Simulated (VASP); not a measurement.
# Fe (P6_3/mmc) in VASP: notebook, part 2 of 2

VASP 6.6.1. Earlier steps stand in the parts before.

**5. Single point, PBEsol (volume scaled by 1.10, then relaxed in part)**

Contents of INCAR:

```
  ALGO = Normal
  EDIFF = 1E-6
  ENCUT = 520
  GGA = PS
  ISIF = 2
  ISMEAR = 0
  LASPH = True
  LCHARG = True
  LELF = True
  LREAL = False
  LVHAR = True
  LWAVE = False
  NBANDS = 15
  NELM = 80
  PREC = Accurate
  SIGMA = 0.1
```

Contents of KPOINTS:

```
k-points
0
Gamma
  18 18 12
```

Contents of POSCAR:

```
Fe
1.0
    2.5097428837      0.0000000000      0.0000000000
   -1.2548714419      2.1735010943      0.0000000000
    0.0000000000      0.0000000000      3.9580458432
Fe
2
Direct
    0.3333333333      0.6666666667      0.2500000000
    0.6666666667      0.3333333333      0.7500000000
```

Potentials or basis: VASP PAW PBE potentials, release 64 (Fe).

Launch:

```bash
$ cat potpaw_PBE.64/Fe/POTCAR > POTCAR
$ mpirun -np 1 vasp_std > vasp.out
```

OUTCAR:

```text
EDIFF = 1E-6
   ENCUT = 520
   GGA = PS
   ISIF = 2
   ISMEAR = 0
   LASPH = True
   LREAL = False
   NELM = 80
   PREC = Accurate

 ion  position               nearest neighbor table
   1  0.333  0.667  0.250-   2 2.45   2 2.45   2 2.45   2 2.45   2 2.45   2 2.45
   2  0.667  0.333  0.750-   1 2.45   1 2.45   1 2.45   1 2.45   1 2.45   1 2.45

  LATTYP: Found a hexagonal cell.
 ALAT       =     2.5097428837
 C/A-ratio  =     1.5770722447

  Lattice vectors:

 A1 = (   2.5097428837,   0.0000000000,   0.0000000000)
 A2 = (  -1.2548714419,   2.1735010943,   0.0000000000)
 A3 = (   0.0000000000,   0.0000000000,   3.9580458432)

Analysis of symmetry for initial positions (statically):
=====================================================================
 Subroutine PRICEL returns:
 Original cell was already a primitive cell.

 Routine SETGRP: Setting up the symmetry group for a
 hexagonal supercell.

 Subroutine GETGRP returns: Found 24 space group operations
 (whereof 12 operations were pure point group operations)
 out of a pool of 24 trial point group operations.

The static configuration has the point symmetry D_3d.
 The point group associated with its full space group is D_6h.

Analysis of symmetry for dynamics (positions and initial velocities):
=====================================================================
 Subroutine PRICEL returns:
 Original cell was already a primitive cell.

 Routine SETGRP: Setting up the symmetry group for a
 hexagonal supercell.

 Subroutine GETGRP returns: Found 24 space group operations
 (whereof 12 operations were pure point group operations)
 out of a pool of 24 trial point group operations.

The dynamic configuration has the point symmetry D_3d.
 The point group associated with its full space group is D_6h.

 Subroutine INISYM returns: Found 24 space group operations
 (whereof 12 operations are pure point group operations),
 and found     1 'primitive' translations

----------------------------------------------------------------------------------------

                                     Primitive cell

  volume of cell :      21.5909

  direct lattice vectors                    reciprocal lattice vectors
     2.509742884  0.000000000  0.000000000     0.398447190  0.230043592  0.000000000
    -1.254871442  2.173501094  0.000000000     0.000000000  0.460087185  0.000000000
     0.000000000  0.000000000  3.958045843     0.000000000  0.000000000  0.252649929

  length of vectors
     2.509742884  2.509742884  3.958045843     0.460087185  0.460087185  0.252649929

  position of ions in fractional coordinates (direct lattice)
     0.333333333  0.666666667  0.250000000
     0.666666667  0.333333333  0.750000000

  ion indices of the primitive-cell ions
   primitive index   ion index
                 1           1
                 2           2

----------------------------------------------------------------------------------------

 KPOINTS: k-points

Automatic generation of k-mesh.
 Grid dimensions read from file:
 generate k-points for:   18   18   12

 Generating k-lattice:

  Cartesian coordinates                     Fractional coordinates (reciprocal lattice)
     0.022135955  0.012780200  0.000000000     0.055555556 -0.000000000  0.000000000
     0.000000000  0.025560399  0.000000000     0.000000000  0.055555556  0.000000000
     0.000000000  0.000000000  0.021054161     0.000000000  0.000000000  0.083333333

  Length of vectors
     0.025560399  0.025560399  0.021054161

  Shift w.r.t. Gamma in fractional coordinates (k-lattice)
     0.000000000  0.000000000  0.000000000

 Subroutine IBZKPT returns following result:
 ===========================================

 Found    259 irreducible k-points:

 Following reciprocal coordinates:
            Coordinates               Weight
  0.000000  0.000000  0.000000      1.000000
  0.055556  0.000000  0.000000      6.000000
  0.111111  0.000000  0.000000      6.000000
  0.166667  0.000000  0.000000      6.000000
  0.222222  0.000000  0.000000      6.000000
  0.277778 -0.000000  0.000000      6.000000
[... 16 lines left out ...]
  0.333333  0.111111  0.000000     12.000000
  0.388889  0.111111  0.000000     12.000000
 [... further k-points ...]
   k-points           NKPTS =    259   k-points in BZ     NKDIM =    259   number of bands    NBANDS=     15
   number of dos      NEDOS =    301   number of ions     NIONS =      2
   total plane-waves  NPLWV =  12000
   dimension x,y,z NGX =    20 NGY =   20 NGZ =   30
   dimension x,y,z NGXF=    40 NGYF=   40 NGZF=   60
   ions per type =               2
   NGX,Y,Z   is equivalent  to a cutoff of  13.25, 13.25, 12.60 a.u.
   NGXF,Y,Z  is equivalent  to a cutoff of  26.50, 26.50, 25.20 a.u.
 SYSTEM =  unknown system
   PREC   = accura    normal or accurate (medium, high low for compatibility)
   ISTART =      0    job   : 0-new  1-cont  2-samecut
   ICHARG =      2    charge: 1-file 2-atom 10-const
   ISPIN  =      1    spin polarized calculation?
   LNONCOLLINEAR =      F non collinear calculations
   LSORBIT =      F    spin-orbit coupling
   LASPH  =      T    aspherical Exc in radial PAW
   ENCUT  =  520.0 eV  38.22 Ry    6.18 a.u.   4.67  4.67  7.36*2*pi/ulx,y,z
   NELM   =     80;   NELMIN=  2; NELMDL= -5     # of ELM steps
   EDIFF  = 0.1E-05   stopping-criterion for ELM
   LREAL  =      F    real-space projection
   EDIFFG = 0.1E-04   stopping-criterion for IOM
   NSW    =      0    number of steps for IOM
   IBRION =     -1    ionic relax: 0-MD 1-quasi-New 2-CG
   NFREE  =      0    steps in history (QN), initial steepest desc. (CG)
   ISIF   =      2    stress and relaxation
   ISYM   =      2    0-nonsym 1-usesym 2-fastsym
   POTIM  = 0.5000    time-step for ionic-motion
   TEBEG  =    0.0;   TEEND  =   0.0 temperature during run
   PSTRESS=    0.0 pullay stress
   NELECT =      16.0000    total number of electrons
   NUPDOWN=      -1.0000    fix difference up-down
   EMIN   =  10.00;   EMAX   =-10.00  energy-range for DOS
   EFERMI =   0.00;   METHOD = LEGACY
   ISMEAR =     0;   SIGMA  =   0.10  broadening in eV -4-tet -1-fermi 0-gaus
   EFERMI_NEDOS =   21; number of points for ismear=-14 and -15
   IALGO  =     38    algorithm
   IMIX   =      4    mixing-type and parameters
     AMIX     =   0.40;   BMIX     =  1.00
     AMIX_MAG =   1.60;   BMIX_MAG =  1.00
  volume/ion in A,a.u.               =      10.80        72.85
  Fermi-wavevector in a.u.,A,eV,Ry     =   1.481465  2.799564 29.861248  2.194740
  Thomas-Fermi vector in A             =   2.595372
   LORBIT       =      0    0 simple, 1 ext, 2 COOP (PROOUT), +10 PAW based schemes
   GGA     = PS    functional components
   LHFCALC =     F    Hartree Fock is set to
   AEXX    =    0.0000 exact exchange contribution
   IVDW    =     0    specifies the selected vdW correction
   LEPSILON=     F    determine dielectric tensor
   LRPA    =     F    only Hartree local field effects (RPA)
 non-spin polarized calculation
 Gauss-broadening in eV      SIGMA  =   0.10
  energy-cutoff  :      520.00
  volume of cell :       21.59
 maximum number of plane-waves:       591
 NGX is ok and might be reduce to    20
   NGX =  9   NGY =  9   NGZ = 15

 number of electron      16.0000008 magnetization

 Free energy of the ion-electron system (eV)
  ---------------------------------------------------
  ext. energy  EPLUGINS =         0.00000000
  ---------------------------------------------------
  free energy    TOTEN  =       -17.70595363 eV

  energy without entropy =      -17.69116047  energy(sigma->0) =      -17.69855705

 E-fermi :   6.0914     XC(G=0): -13.6173

 val. band max:        6.0854939436   @ k =   0.4444   0.0556   0.5000
 cond. band min:       6.0939098917   @ k =   0.2778  -0.0000   0.0000
 fundamental gap:      0.0084159481
 Fermi energy:         6.0914272966

 k-point     1 :       0.0000    0.0000    0.0000
  band No.  band energies     occupation
      1      -2.5163      2.00000
      2       1.4857      2.00000
      3       4.5801      2.00000
      4       4.5801      2.00000
      5       4.7085      2.00000
      6       5.0098      2.00000
      7       5.0098      2.00000
      8       5.3114      2.00000
      9       5.3114      2.00000
     10       6.6322      0.00000
     11       6.7582      0.00000
     12       6.7582      0.00000
     13      14.3193      0.00000
     14      27.5003      0.00000
[... 401 lines left out ...]
      2       2.2082      2.00000
      3       2.3606      2.00000
      4       3.7698      2.00000
      5       4.2399      2.00000
      6       4.6724      2.00000
      7       5.1102      2.00000
      8       6.7141      0.00000
      9       6.8827      0.00000
     10       7.0272      0.00000
     11       8.4032      0.00000
     12      11.7290      0.00000
     13      16.5917      0.00000
     14      17.3917      0.00000
     15      19.0054      0.00000

 [... further k-points ...]
[... 5 lines left out ...]
  --------------------------------------------------------------------------------------
  -------------------------------------------------------------------------------------
  Total       -3.3560106     -3.3560106     -3.3724956      0.0000000     -0.0000000      0.0000000
  in kB     -249.0370645   -249.0370645   -250.2603566      0.0000000     -0.0000000      0.0000000
  external PRESSURE =    -249.4448285 kB  Pullay stress =       0.0000000 kB

 VOLUME and BASIS-vectors are now :
 -----------------------------------------------------------------------------
  energy-cutoff  :      520.00
  volume of cell :       21.59
      direct lattice vectors                 reciprocal lattice vectors
     2.509742884  0.000000000  0.000000000     0.398447190  0.230043592  0.000000000
    -1.254871442  2.173501094  0.000000000     0.000000000  0.460087185  0.000000000
     0.000000000  0.000000000  3.958045843     0.000000000  0.000000000  0.252649929

 POSITION                                       TOTAL-FORCE (eV/Angst)
 -----------------------------------------------------------------------------------
     -0.00000      1.44900      0.98951         0.000000      0.000000      0.000000
      1.25487      0.72450      2.96853        -0.000000     -0.000000      0.000000
 -----------------------------------------------------------------------------------
    total drift:                               -0.000000      0.000000     -0.000000

  FREE ENERGIE OF THE ION-ELECTRON SYSTEM (eV)
  ---------------------------------------------------
  free  energy   TOTEN  =       -17.7059536271 eV

  energy  without entropy=      -17.6911604657  energy(sigma->0) =      -17.69855705
```

OSZICAR:

```text
N       E                     dE             d eps       ncg     rms          rms(c)
DAV:   1     0.739603497608E+02    0.73960E+02   -0.72234E+03  7866   0.140E+03
DAV:   2    -0.193898145001E+02   -0.93350E+02   -0.83349E+02  7777   0.242E+02
DAV:   3    -0.213932158640E+02   -0.20034E+01   -0.19235E+01  9317   0.514E+01
DAV:   4    -0.214054884315E+02   -0.12273E-01   -0.12270E-01  9254   0.346E+00
DAV:   5    -0.214056434168E+02   -0.15499E-03   -0.15498E-03  9632   0.379E-01    0.175E+01
DAV:   6    -0.180398583879E+02    0.33658E+01   -0.16251E+01  8512   0.840E+01    0.367E+00
DAV:   7    -0.177457965683E+02    0.29406E+00   -0.14193E+00  8862   0.235E+01    0.103E+00
DAV:   8    -0.177206816211E+02    0.25115E-01   -0.82396E-03 11823   0.149E+00    0.550E-01
DAV:   9    -0.177059951492E+02    0.14686E-01   -0.28956E-03 11891   0.712E-01    0.883E-02
DAV:  10    -0.177059855309E+02    0.96183E-05   -0.39032E-04  9827   0.379E-01    0.546E-02
DAV:  11    -0.177059532552E+02    0.32276E-04   -0.30231E-05  9880   0.119E-01    0.179E-03
DAV:  12    -0.177059536271E+02   -0.37197E-06   -0.15574E-06  6798   0.183E-02
   1 F= -.17705954E+02 E0= -.17698557E+02  d E =-.147932E-01
```

stdout:

```text
POSCAR found type information on POSCAR Fe
 POSCAR found :  1 types and       2 ions
 scaLAPACK will be used
 -----------------------------------------------------------------------------
|                                                                             |
|                                                                             |
|     You enforced a specific xc type in the INCAR file but a different       |
|     I HOPE YOU KNOW WHAT YOU ARE DOING!                                     |
|                                                                             |
 -----------------------------------------------------------------------------

 LDA part: xc-table for (Slater+PW92), standard interpolation
 POSCAR, INCAR and KPOINTS ok, starting setup
 FFT: planning ... GRIDC
 FFT: planning ... GRID_SOFT
 FFT: planning ... GRID
 WAVECAR not read
 entering main loop
```

Run time: 30 s. Hardware: 1 thread of Intel Xeon 6975P-C (Granite Rapids), shared host; peak memory 0.18 GiB.

Results:

- Free energy: -17.7060 eV
- Pressure: -24.9 GPa
- Band gap on the k mesh: zero (band 8 reaches 6.93 eV, above the bottom of band 9 at 5.17 eV)

Stress tensor (GPa, compression positive):
```
-24.90   0.00   0.00
  0.00 -24.90   0.00
  0.00   0.00 -25.03
```

Levels at points of the mesh, in eV from the Fermi level:
| k point | band 6 | band 7 | band 8 | band 9 | band 10 | band 11 |
| --- | --- | --- | --- | --- | --- | --- |
| (0.00, 0.00, 0.00) | -1.08 | -1.08 | -0.78 | -0.78 | 0.54 | 0.67 |
| (0.50, 0.00, 0.00) | -1.39 | -0.97 | 0.75 | 0.96 | 1.00 | 2.49 |
| (0.00, 0.00, 0.50) | -1.63 | -1.63 | -1.63 | 0.30 | 0.30 | 0.30 |
| (0.50, 0.00, 0.50) | -0.59 | 0.10 | 0.10 | 0.88 | 0.88 | 2.34 |

Caveat: the PAW data sets were made with another functional, which shifts forces and pressure a little; the run has no spin polarisation. Spin polarisation is off, so any magnetic state and its effect on volume and gap are missing.

**6. Relaxation of shape and atoms at fixed volume, PBEsol (volume scaled by 1.10)**

Contents of INCAR:

```
  PREC = Accurate
  ENCUT = 600
  EDIFF = 1E-6
  ISMEAR = 0
  SIGMA = 0.1
  LREAL = F
  LASPH = T
  NELM = 80
  ALGO = Normal
  ISIF = 4
  LWAVE = F
  LCHARG = F
  GGA = PS
  IBRION = 2
  NSW = 50
  EDIFFG = -0.01
```

Contents of KPOINTS:

```
Automatic mesh
0
Gamma
  18 18 12
```

Contents of POSCAR:

```
Fe
1.0
    2.5087447430      0.0000000000      0.0000000000
   -1.2543723715      2.1726366790      0.0000000000
    0.0000000000      0.0000000000      3.9611960025
Fe
2
Direct
    0.3333333333      0.6666666667      0.2500000000
    0.6666666667      0.3333333333      0.7500000000
```

Potentials or basis: VASP PAW PBE potentials, release 64 (Fe).

Launch:

```bash
$ cat potpaw_PBE.64/Fe/POTCAR > POTCAR
$ mpirun -np 1 vasp_std > vasp.out
```

It used 80 s of CPU time on 1 thread of AMD EPYC 7R13 Processor (Zen 3), with other jobs on the host.

The run converged. Its results:

```yaml
Free_energy: -17.7052 eV
Energy_gained_by_relaxing: 0.0 meV/atom
Ionic_steps: 2
Pressure_after_relaxing: -25.0 GPa
Band_gap_on_the_k_mesh: zero (band 8 reaches 6.93 eV, above the bottom of band 9 at 5.17 eV)
```

Final structure:
```xyz
2
Lattice="2.5102 0.0000 0.0000 -1.2551 2.1739 0.0000 0.0000 0.0000 3.9566" Properties=species:S:1:pos:R:3 pbc="T T T"
Fe    0.0000    1.4493    0.9891
Fe    1.2551    0.7246    2.9674
```

Levels at points of the mesh, in eV from the Fermi level:
| k point | band 5 | band 6 | band 7 | band 8 | band 9 | band 10 | band 11 | band 12 |
| --- | --- | --- | --- | --- | --- | --- | --- | --- |
| (0.00, 0.00, 0.00) | -1.38 | -1.08 | -1.08 | -0.78 | -0.78 | 0.55 | 0.67 | 0.67 |
| (0.50, 0.00, 0.00) | -1.80 | -1.39 | -0.97 | 0.75 | 0.96 | 1.01 | 2.49 | 4.49 |
| (0.00, 0.00, 0.50) | -1.63 | -1.63 | -1.63 | -1.63 | 0.30 | 0.30 | 0.30 | 0.30 |
| (0.50, 0.00, 0.50) | -0.59 | -0.59 | 0.10 | 0.10 | 0.88 | 0.88 | 2.34 | 2.34 |

Caveat: the PAW data sets were made with another functional, which shifts forces and pressure a little; the run has no spin polarisation. Spin polarisation is off, so any magnetic state and its effect on volume and gap are missing.

**7. The runs side by side**

```csv
task,cell,cutoff (eV),gap on the mesh (eV),pressure (GPa)
single point,"a = 2.434, b = 2.434, c = 3.842 Å, angles 90.0, 90.0, 120.0°, 2 atoms",520,none,-1.8
single point,"a = 2.454, b = 2.454, c = 3.878 Å, angles 90.0, 90.0, 120.0°, 2 atoms",520,none,-9.3
single point,"a = 2.478, b = 2.478, c = 3.913 Å, angles 90.0, 90.0, 120.0°, 2 atoms",520,none,-16.8
single point,"a = 2.510, b = 2.510, c = 3.958 Å, angles 90.0, 90.0, 120.0°, 2 atoms",520,none,-24.9
relaxation of shape and atoms at fixed volume,"relaxed from a = 2.509, b = 2.509, c = 3.961 Å, angles 90.0, 90.0, 120.0°, 2 atoms",600,none,-25.0
```

Alike in all rows: level PBEsol; potentials or basis VASP PAW PBE potentials, release 64 (Fe); no spin polarisation; k mesh 18 × 18 × 12; smearing gaussian 0.1 eV.

Caveats: the PAW data sets were made with another functional, which shifts forces and pressure a little; the run has no spin polarisation.

Absolute energies hang on the potentials; compare differences alone.
